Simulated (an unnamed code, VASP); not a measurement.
SnO2 in VASP and in the unnamed code

Contents of INCAR:

```
PREC = Accurate ; ENCUT = 520
EDIFF = 1E-7 ; ISMEAR = -1
SIGMA = 0.2585 ; LREAL = Auto
LASPH = True ; NELM = 60
ALGO = Normal ; ISIF = 2
LWAVE = False ; LCHARG = False
GGA = PE ; NBANDS = 122
```

The input KPOINTS:

```
regular mesh
0
Gamma
  3 3 3
```

Contents of POSCAR:

```
SnO2
1.0
    6.7155290000      0.0495070000     -0.2513230000
    0.0495070000      6.9412360000     -0.0896220000
   -0.2513230000     -0.0896220000      7.0388050000
Sn O
8 16
Direct
    0.4762711525      0.7216815060      0.5868707048
    0.2007712822      0.1706460966      0.7820965235
    0.6873735401      0.1728190956      0.8165691481
    0.4716402373      0.6969408634      0.0715908549
    0.9364626891      0.9135576907      0.3341266975
    0.4640232065      0.1471093887      0.3096727858
    0.0246357912      0.3859751074      0.2112450040
    0.9706573222      0.7073274194      0.8520376817
    0.6185806864      0.9792544922      0.6068986781
    0.5140095076      0.3999373008      0.5175812618
    0.5449414284      0.8140255687      0.3308505083
    0.3475047849      0.9683707963      0.0410372308
    0.9473932821      0.7253487356      0.5486828318
    0.1619829859      0.7615193259      0.5231871678
    0.0385833219      0.6538241926      0.1734602099
    0.7934050346      0.1704630045      0.2898777954
    0.6558044456      0.6564591142      0.8578729243
    0.9625676688      0.0793892206      0.6631463188
    0.5659948257      0.3333032715      0.0063031211
    0.1619705661      0.1195441044      0.3647405017
    0.9255391209      0.9801807714      0.0293267031
    0.2573381497      0.6915575523      0.8447583958
    0.9387194864      0.3459129995      0.8897790306
    0.3198986510      0.3795117646      0.1345437292
```

Input for the unnamed code:

```yaml
crystal:
  lattice:
    - [6.715529, 0.049507, -0.251323]
    - [0.049507, 6.941236, -0.089622]
    - [-0.251323, -0.089622, 7.038805]
  atoms:
    - { symbol: Sn, position: [0.4762711525, 0.721681506, 0.5868707048] }
    - { symbol: Sn, position: [0.2007712822, 0.1706460966, 0.7820965235] }
    - { symbol: Sn, position: [0.6873735401, 0.1728190956, 0.8165691481] }
    - { symbol: Sn, position: [0.4716402373, 0.6969408634, 0.0715908549] }
    - { symbol: Sn, position: [0.9364626891, 0.9135576907, 0.3341266975] }
    - { symbol: Sn, position: [0.4640232065, 0.1471093887, 0.3096727858] }
    - { symbol: Sn, position: [0.0246357912, 0.3859751074, 0.211245004] }
    - { symbol: Sn, position: [0.9706573222, 0.7073274194, 0.8520376817] }
    - { symbol: O, position: [0.6185806864, 0.9792544922, 0.6068986781] }
    - { symbol: O, position: [0.5140095076, 0.3999373008, 0.5175812618] }
    - { symbol: O, position: [0.5449414284, 0.8140255687, 0.3308505083] }
    - { symbol: O, position: [0.3475047849, 0.9683707963, 0.0410372308] }
    - { symbol: O, position: [0.9473932821, 0.7253487356, 0.5486828318] }
    - { symbol: O, position: [0.1619829859, 0.7615193259, 0.5231871678] }
    - { symbol: O, position: [0.0385833219, 0.6538241926, 0.1734602099] }
    - { symbol: O, position: [0.7934050346, 0.1704630045, 0.2898777954] }
    - { symbol: O, position: [0.6558044456, 0.6564591142, 0.8578729243] }
    - { symbol: O, position: [0.9625676688, 0.0793892206, 0.6631463188] }
    - { symbol: O, position: [0.5659948257, 0.3333032715, 0.0063031211] }
    - { symbol: O, position: [0.1619705661, 0.1195441044, 0.3647405017] }
    - { symbol: O, position: [0.9255391209, 0.9801807714, 0.0293267031] }
    - { symbol: O, position: [0.2573381497, 0.6915575523, 0.8447583958] }
    - { symbol: O, position: [0.9387194864, 0.3459129995, 0.8897790306] }
    - { symbol: O, position: [0.319898651, 0.3795117646, 0.1345437292] }
basis:
  ecutwfc: 420
kpoints:
  mp_grid: { grid: [3, 3, 3] }
hamiltonian:
  xc: pbe
scf:
  occupations: { method: fermi_dirac, width: 0.2585 }
output:
  forces: true
  stress: true
  eigenvalues: true
  populations: true
```

Alike in both runs: task single point; functional PBE; k mesh 3 × 3 × 3; occupations fermi-dirac, width 0.2585 eV; no spin polarisation.

|  | VASP | unnamed code |
| --- | --- | --- |
| version | VASP 6.6.1 | unnamed code |
| potentials or method | VASP PAW PBE potentials, release 64 (Sn_d, O) | scalar-relativistic, plane waves, PAW |
| plane-wave cutoff (eV) | 520 | 420 |
| valence electrons in the cell | 208 | 208 |

```tsv
	VASP	unnamed code	unnamed code less VASP
rms of the force components (eV/Å)	1.523	1.507	-0.0157
```

Atom by atom the forces differ by 0.049 eV/Å (rms over components).

Run times:

- unnamed code: 67 s of wall time on 2 threads of an Arm Neoverse V1, started by `dft run input.yaml --threads 2 --pin off --max-ram 5120MiB --backend cpu --events-out ev --progress --plain --runs-dir out`.

Each run was timed once on a host shared with other jobs, which can slow it. A run may also have computed things that aren't shown. The unnamed code was a development build.
